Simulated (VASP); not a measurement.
The system is SiS2, a slab with vacuum.

```xyz
3
Lattice="3.1337 0.0000 0.0000 -1.5669 2.7139 0.0000 0.0000 0.0000 18.0000" Properties=species:S:1:pos:R:3 pbc="T T T"
Si    0.0000    0.0000    9.0000
S     0.0000    1.8093   10.3499
S     1.5669    0.9046    7.6501
```

Base run:

- Program: VASP 6.6.1
- Functional: r2SCAN
- Potentials or basis: VASP PAW PBE potentials, release 64 (Si, S)
- Cutoff: 440 eV
- k mesh: 6 × 6 × 1
- Occupations: fermi-dirac, width 0.05 eV
- Spin: no spin polarisation

Its results: band gap on the k mesh 1.63 eV (least direct gap 2.51 eV); largest force 0.187 eV/Å.

Problem. The run is repeated on the same cell with these changes: functional from r2SCAN to HSE06; cutoff from 440 eV to 400 eV. What comes out?

Solution. Band gap on the k mesh 2.11 eV (least direct gap 3.03 eV); largest force 0.354 eV/Å.

Caveats: there is no dipole correction, which matters where the two faces differ; the PAW data sets were made with another functional, which shifts forces and pressure a little.

A k mesh can miss the band edges.

Wall-clock times with 3 atoms in the input: r2SCAN single point, 73 s; HSE06 single point, 2.7 min. They ran on one MPI rank of Intel Xeon (Emerald Rapids). Launch command: `mpirun -np 1 vasp_std > vasp.out`. The times give a sense of scale, and aren't a controlled comparison. The hosts were shared with other jobs.
